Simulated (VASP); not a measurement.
# TaS2 in VASP: single point with PBE+D3(BJ)

Aim: the single point of TaS2 with PBE+D3(BJ).

All numbers are computed with VASP 6.6.1; they aren't measurements. Logs are shortened: lines on timing, memory, paths and dates and some standing lists are left out, and cuts for length are marked.

**1. The cell of the first run**

The cell holds a slab with vacuum, 3 atoms: a = 3.312 Å, b = 3.312 Å, c = 25.920 Å, α = 90.00°, β = 90.00°, γ = 120.00°.

**2. Single point, PBE+D3(BJ)**

INCAR

```
PREC     = Accurate       # precision mode
ENCUT    = 400            # plane-wave cutoff, eV
EDIFF    = 1E-6           # SCF threshold, eV
ISMEAR   = 0              # smearing method
SIGMA    = 0.04           # smearing width, eV
LREAL    = F              # projectors in reciprocal space
LASPH    = T              # aspherical terms in the spheres
NELM     = 120            # most SCF steps
ALGO     = Normal         # electronic algorithm
ISIF     = 2              # what is computed and relaxed
LWAVE    = F              # write WAVECAR
LCHARG   = F              # write CHGCAR
LDIPOL   = T            
IDIPOL   = 3            
DIPOL    = 0.5 0.5 0.361
GGA      = PE             # functional
IVDW     = 12             # dispersion correction
NBANDS   = 18             # bands
GGA_COMPAT= F            
NELMDL   = -8
```

KPOINTS

```
Automatic mesh
0
Gamma
  12 12 1
```

POSCAR

```
TaS2
1.0
    3.3115222693      0.0000000000      0.0000000000
   -1.6557611346      2.8678624104      0.0000000000
    0.0000000000      0.0000000000     25.9200000000
S Ta
2 1
Direct
    0.6666666667      0.3333333333      0.3008213394
    0.6666666667      0.3333333333      0.4216225886
    0.3333333333      0.6666666667      0.3613301597
```

Potentials or basis: VASP PAW PBE potentials, release 64 (S, Ta_pv).

Command:

```bash
> cat potpaw_PBE.64/S/POTCAR potpaw_PBE.64/Ta_pv/POTCAR > POTCAR
> mpirun -np 1 vasp_std > vasp.out
```

OUTCAR:

```text
PREC = Accurate
   ENCUT = 400
   EDIFF = 1E-6
   ISMEAR = 0
   LREAL = F
   LASPH = T
   NELM = 120
   ISIF = 2
   GGA = PE
   IVDW = 12
   NELMDL = -8
 IVDW          = 12

 ion  position               nearest neighbor table
   1  0.667  0.333  0.301-   3 2.47   3 2.47   3 2.47
   2  0.667  0.333  0.422-   3 2.47   3 2.47   3 2.47
   3  0.333  0.667  0.361-   2 2.47   2 2.47   2 2.47   1 2.47   1 2.47   1 2.47

  LATTYP: Found a hexagonal cell.
 ALAT       =     3.3115222693
 C/A-ratio  =     7.8272159726

  Lattice vectors:

 A1 = (   3.3115222693,   0.0000000000,   0.0000000000)
 A2 = (  -1.6557611346,   2.8678624104,   0.0000000000)
 A3 = (   0.0000000000,   0.0000000000,  25.9200000000)

Analysis of symmetry for initial positions (statically):
=====================================================================
 Subroutine PRICEL returns:
 Original cell was already a primitive cell.

 Routine SETGRP: Setting up the symmetry group for a
 hexagonal supercell.

 Subroutine GETGRP returns: Found  6 space group operations
 (whereof  6 operations were pure point group operations)
 out of a pool of 24 trial point group operations.

The static configuration has the point symmetry C_3v.

Analysis of symmetry for dynamics (positions and initial velocities):
=====================================================================
 Subroutine PRICEL returns:
 Original cell was already a primitive cell.

 Routine SETGRP: Setting up the symmetry group for a
 hexagonal supercell.

 Subroutine GETGRP returns: Found  6 space group operations
 (whereof  6 operations were pure point group operations)
 out of a pool of 24 trial point group operations.

The dynamic configuration has the point symmetry C_3v.

 Subroutine INISYM returns: Found  6 space group operations
 (whereof  6 operations are pure point group operations),
 and found     1 'primitive' translations

----------------------------------------------------------------------------------------

                                     Primitive cell

  volume of cell :     246.1620

  direct lattice vectors                    reciprocal lattice vectors
     3.311522269  0.000000000  0.000000000     0.301975925  0.174345882  0.000000000
    -1.655761135  2.867862410  0.000000000     0.000000000  0.348691763  0.000000000
     0.000000000  0.000000000 25.920000000     0.000000000  0.000000000  0.038580247

  length of vectors
     3.311522269  3.311522269 25.920000000     0.348691763  0.348691763  0.038580247

  position of ions in fractional coordinates (direct lattice)
     0.666666667  0.333333333  0.300821339
     0.666666667  0.333333333  0.421622589
     0.333333333  0.666666667  0.361330160

  ion indices of the primitive-cell ions
   primitive index   ion index
                 1           1
                 2           2
                 3           3

----------------------------------------------------------------------------------------

 KPOINTS: Automatic mesh

Automatic generation of k-mesh.
 Grid dimensions read from file:
 generate k-points for:   12   12    1

 Generating k-lattice:

  Cartesian coordinates                     Fractional coordinates (reciprocal lattice)
     0.025164660  0.014528823  0.000000000     0.083333333 -0.000000000  0.000000000
     0.000000000  0.029057647  0.000000000     0.000000000  0.083333333  0.000000000
     0.000000000  0.000000000  0.038580247     0.000000000  0.000000000  1.000000000

  Length of vectors
     0.029057647  0.029057647  0.038580247

  Shift w.r.t. Gamma in fractional coordinates (k-lattice)
     0.000000000  0.000000000  0.000000000

 Subroutine IBZKPT returns following result:
 ===========================================

 Found     19 irreducible k-points:

 Following reciprocal coordinates:
            Coordinates               Weight
  0.000000  0.000000  0.000000      1.000000
  0.083333 -0.000000  0.000000      6.000000
  0.166667 -0.000000  0.000000      6.000000
  0.250000  0.000000  0.000000      6.000000
  0.333333 -0.000000  0.000000      6.000000
  0.416667 -0.000000  0.000000      6.000000
[... 11 lines left out ...]
  0.333333  0.250000  0.000000     12.000000
  0.333333  0.333333  0.000000      2.000000
   k-points           NKPTS =     19   k-points in BZ     NKDIM =     19   number of bands    NBANDS=     18
   number of dos      NEDOS =    301   number of ions     NIONS =      3
   total plane-waves  NPLWV = 103680
   dimension x,y,z NGX =    24 NGY =   24 NGZ =  180
   dimension x,y,z NGXF=    48 NGYF=   48 NGZF=  360
   ions per type =               2   1
   NGX,Y,Z   is equivalent  to a cutoff of  12.05, 12.05, 11.54 a.u.
   NGXF,Y,Z  is equivalent  to a cutoff of  24.10, 24.10, 23.09 a.u.
 SYSTEM =  unknown system
   PREC   = accura    normal or accurate (medium, high low for compatibility)
   ISTART =      0    job   : 0-new  1-cont  2-samecut
   ICHARG =      2    charge: 1-file 2-atom 10-const
   ISPIN  =      1    spin polarized calculation?
   LNONCOLLINEAR =      F non collinear calculations
   LSORBIT =      F    spin-orbit coupling
   LASPH  =      T    aspherical Exc in radial PAW
   ENCUT  =  400.0 eV  29.40 Ry    5.42 a.u.   5.40  5.40 42.27*2*pi/ulx,y,z
   NELM   =    120;   NELMIN=  2; NELMDL= -8     # of ELM steps
   EDIFF  = 0.1E-05   stopping-criterion for ELM
   LREAL  =      F    real-space projection
   EDIFFG = 0.1E-04   stopping-criterion for IOM
   NSW    =      0    number of steps for IOM
   IBRION =     -1    ionic relax: 0-MD 1-quasi-New 2-CG
   NFREE  =      0    steps in history (QN), initial steepest desc. (CG)
   ISIF   =      2    stress and relaxation
   ISYM   =      2    0-nonsym 1-usesym 2-fastsym
   POTIM  = 0.5000    time-step for ionic-motion
   TEBEG  =    0.0;   TEEND  =   0.0 temperature during run
   PSTRESS=    0.0 pullay stress
   NELECT =      23.0000    total number of electrons
   NUPDOWN=      -1.0000    fix difference up-down
   EMIN   =  10.00;   EMAX   =-10.00  energy-range for DOS
   EFERMI =   0.00;   METHOD = LEGACY
   ISMEAR =     0;   SIGMA  =   0.04  broadening in eV -4-tet -1-fermi 0-gaus
   EFERMI_NEDOS =   21; number of points for ismear=-14 and -15
   IALGO  =     38    algorithm
   IMIX   =      4    mixing-type and parameters
     AMIX     =   0.40;   BMIX     =  1.00
     AMIX_MAG =   1.60;   BMIX_MAG =  1.00
  volume/ion in A,a.u.               =      82.05       553.73
  Fermi-wavevector in a.u.,A,eV,Ry     =   0.742866  1.403813  7.508372  0.551850
  Thomas-Fermi vector in A             =   1.837846
   LORBIT       =      0    0 simple, 1 ext, 2 COOP (PROOUT), +10 PAW based schemes
   GGA     = PE    functional components
   LHFCALC =     F    Hartree Fock is set to
   AEXX    =    0.0000 exact exchange contribution
   IVDW    =    12    specifies the selected vdW correction
   LEPSILON=     F    determine dielectric tensor
   LRPA    =     F    only Hartree local field effects (RPA)
 non-spin polarized calculation
 Gauss-broadening in eV      SIGMA  =   0.04
  energy-cutoff  :      400.00
  volume of cell :      246.16
 maximum number of plane-waves:      4549
 NGX is ok and might be reduce to    24
   NGX = 11   NGY = 11   NGZ = 85

 number of electron      22.9999995 magnetization

 dipolmoment           0.000000      0.000000     -0.000681 electrons x Angstroem

 Free energy of the ion-electron system (eV)
  ---------------------------------------------------
  ext. energy  EPLUGINS =         0.00000000
  ---------------------------------------------------
  free energy    TOTEN  =       -23.20890390 eV

  energy without entropy =      -23.20744006  energy(sigma->0) =      -23.20817198

 E-fermi :  -3.3978     XC(G=0):  -2.8637

 val. band max:       -3.4546021059   @ k =   0.1667   0.1667   0.0000
 cond. band min:      -3.3936974043   @ k =   0.2500   0.0000   0.0000
 fundamental gap:      0.0609047015
 Fermi energy:        -3.3978135846

 k-point     1 :       0.0000    0.0000    0.0000
  band No.  band energies     occupation
      1     -37.9039      2.00000
      2     -37.7838      2.00000
      3     -37.7838      2.00000
      4     -17.4667      2.00000
      5     -15.8986      2.00000
      6      -9.0342      2.00000
[... 10 lines left out ...]
     17       1.3303      0.00000
     18       2.1963      0.00000

 k-point     2 :       0.0833   -0.0000    0.0000
  band No.  band energies     occupation
      1     -37.8998      2.00000
      2     -37.8057      2.00000
      3     -37.7888      2.00000
      4     -17.3666      2.00000
      5     -15.8682      2.00000
      6      -8.9122      2.00000
[... 10 lines left out ...]
     17       1.7674      0.00000
     18       2.3269      0.00000

 k-point     3 :       0.1667   -0.0000    0.0000
  band No.  band energies     occupation
      1     -37.8886      2.00000
      2     -37.8651      2.00000
      3     -37.8025      2.00000
      4     -17.0833      2.00000
      5     -15.7825      2.00000
      6      -8.5809      2.00000
[... 10 lines left out ...]
     17       2.4904      0.00000
     18       2.6982      0.00000

 k-point     4 :       0.2500    0.0000    0.0000
  band No.  band energies     occupation
      1     -37.9451      2.00000
      2     -37.8732      2.00000
      3     -37.8211      2.00000
      4     -16.6687      2.00000
      5     -15.6579      2.00000
      6      -8.2338      2.00000
[... 10 lines left out ...]
     17       3.0597      0.00000
     18       3.2721      0.00000

 k-point     5 :       0.3333   -0.0000    0.0000
  band No.  band energies     occupation
      1     -38.0237      2.00000
      2     -37.8578      2.00000
      3     -37.8396      2.00000
      4     -16.2113      2.00000
      5     -15.5229      2.00000
      6      -8.5332      2.00000
[... 10 lines left out ...]
     17       3.3398      0.00000
     18       3.9500      0.00000

 k-point     6 :       0.4167   -0.0000    0.0000
  band No.  band energies     occupation
      1     -38.0806      2.00000
      2     -37.8530      2.00000
      3     -37.8464      2.00000
      4     -15.8382      2.00000
      5     -15.4163      2.00000
      6      -8.9920      2.00000
[... 202 lines left out ...]
 k-point    16 :       0.4167    0.1667    0.0000
  band No.  band energies     occupation
      1     -38.0755      2.00000
      2     -37.9076      2.00000
      3     -37.8387      2.00000
      4     -15.5762      2.00000
      5     -15.3220      2.00000
      6      -8.7897      2.00000
[... 10 lines left out ...]
     17       2.6864      0.00000
     18       5.2773      0.00000

 k-point    17 :       0.2500    0.2500    0.0000
  band No.  band energies     occupation
      1     -38.0431      2.00000
      2     -37.9182      2.00000
      3     -37.8423      2.00000
      4     -15.7098      2.00000
      5     -15.3566      2.00000
      6      -8.4430      2.00000
[... 10 lines left out ...]
     17       3.7614      0.00000
     18       4.7167      0.00000

 k-point    18 :       0.3333    0.2500    0.0000
  band No.  band energies     occupation
      1     -38.0471      2.00000
      2     -37.9498      2.00000
      3     -37.8367      2.00000
      4     -15.5099      2.00000
      5     -15.2897      2.00000
      6      -8.3995      2.00000
[... 10 lines left out ...]
     17       3.3466      0.00000
     18       4.5476      0.00000

 k-point    19 :       0.3333    0.3333    0.0000
  band No.  band energies     occupation
      1     -38.0235      2.00000
      2     -37.9867      2.00000
      3     -37.8346      2.00000
      4     -15.4374      2.00000
      5     -15.2614      2.00000
      6      -8.3948      2.00000
[... 10 lines left out ...]
     17       3.6772      0.00000
     18       3.9005      0.00000

------------------------ aborting loop because EDIFF is reached ----------------------------------------

 vacuum level on the upper side and lower side of the slab       (xc-potential included)        -0.013        -0.000

 Edisp (eV)   -0.86592

 E8    (eV) :    -0.3949

  FORCE on cell =-STRESS in cart. coord.  units (eV):
  Direction    XX          YY          ZZ          XY          YZ          ZX
  --------------------------------------------------------------------------------------
  -------------------------------------------------------------------------------------
  Total       0.00375     0.00375     0.12117     0.00000     0.00000    -0.00000
  in kB       0.02439     0.02439     0.78868     0.00000     0.00000    -0.00000
  external pressure =        0.28 kB  Pullay stress =        0.00 kB

 VOLUME and BASIS-vectors are now :
 -----------------------------------------------------------------------------
  energy-cutoff  :      400.00
  volume of cell :      246.16
      direct lattice vectors                 reciprocal lattice vectors
     3.311522269  0.000000000  0.000000000     0.301975925  0.174345882  0.000000000
    -1.655761135  2.867862410  0.000000000     0.000000000  0.348691763  0.000000000
     0.000000000  0.000000000 25.920000000     0.000000000  0.000000000  0.038580247

 POSITION                                       TOTAL-FORCE (eV/Angst)
 -----------------------------------------------------------------------------------
      1.65576      0.95595      7.79729        -0.000000      0.000000     -0.013658
      1.65576      0.95595     10.92846         0.000000      0.000000      0.080116
     -0.00000      1.91191      9.36568         0.000000      0.000000     -0.066458
 -----------------------------------------------------------------------------------
    total drift:                               -0.000000      0.000000     -0.000126

  FREE ENERGIE OF THE ION-ELECTRON SYSTEM (eV)
  ---------------------------------------------------
  free  energy   TOTEN  =       -24.0748288854 eV

  energy  without entropy=      -24.0733650518  energy(sigma->0) =      -24.07409697

 vacuum level on the upper side and lower side of the slab         2.477         2.491
```

Run time: 1.9 min. Hardware: 1 thread of Intel Xeon 8481C, shared host; peak memory 0.33 GiB.

Results:

| Item | Value |
| --- | --- |
| Free energy | -24.0748 eV |
| Largest force | 0.080 eV/Å |
| Band gap on the k mesh | zero (an odd number of electrons rules out a gap without spin polarisation) |
| Dispersion energy per atom | -0.289 eV |

Forces on the atoms (eV/Å):
```
S    0.000  0.000 -0.014
S    0.000  0.000  0.080
Ta   0.000  0.000 -0.066
```

Levels at points of the mesh, in eV from the Fermi level:
| k point | band 9 | band 10 | band 11 | band 12 | band 13 | band 14 |
| --- | --- | --- | --- | --- | --- | --- |
| (0.00, 0.00, 0.00) | -1.59 | -1.26 | -1.26 | 0.98 | 3.32 | 3.32 |
| (0.50, 0.00, 0.00) | -2.89 | -1.60 | -1.21 | -0.28 | 3.71 | 4.08 |

Caveat: spin-orbit coupling is left out, which moves the levels of the heavy elements; an odd number of electrons without spin polarisation forces a metal; a magnetic or distorted state may lie lower.

The gap in the log of VASP goes by the Fermi energy; the results here count the filled bands.